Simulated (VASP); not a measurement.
A run of VASP 6.6.1:

The input INCAR:

```
SYSTEM = TiPbO3
  METAGGA = R2SCAN
  ISMEAR = 0
  SIGMA = 0.03
  LWAVE = .FALSE.
  LCHARG = .FALSE.
  ISIF = 2
  PREC = Accurate
  LASPH = .TRUE.
  LREAL = .FALSE.
  ALGO = Normal
  EDIFF = 1E-6
  NELM = 120
  GGA_COMPAT = .FALSE.
  ENCUT = 580
  EFERMI = MIDGAP
  LMIXTAU = .TRUE.
```

File KPOINTS:

```
k-points
0
Gamma
  6 6 6
```

File POSCAR:

```
TiPbO3
1.0
    3.9690490000      0.0000000000      0.0000000000
    0.0000000000      3.9690490000      0.0000000000
    0.0000000000      0.0000000000      3.9690490000
Pb Ti O
1 1 3
Direct
    0.0000000000      0.0000000000      0.0000000000
    0.5000000000      0.5000000000      0.5000000000
    0.0000000000      0.5000000000      0.5000000000
    0.5000000000      0.5000000000      0.0000000000
    0.5000000000      0.0000000000      0.5000000000
```

Potentials or basis: VASP PAW PBE potentials, release 64 (Pb_d, Ti_sv, O).

Launch:

```bash
$ cat potpaw_PBE.64/Pb_d/POTCAR potpaw_PBE.64/Ti_sv/POTCAR potpaw_PBE.64/O/POTCAR > POTCAR
$ mpirun -np 1 vasp_std > vasp.out
```

Hardware: 1 thread of Intel(R) Xeon(R) 6975P-C (Granite Rapids) (shared host).

Question: How long does it take, and how much memory?

Answer: Run time: 68 s on 1 thread of Intel(R) Xeon(R) 6975P-C (Granite Rapids), on a shared host, peak memory 0.21 GiB. Counts: scf iterations 20, k points 20.
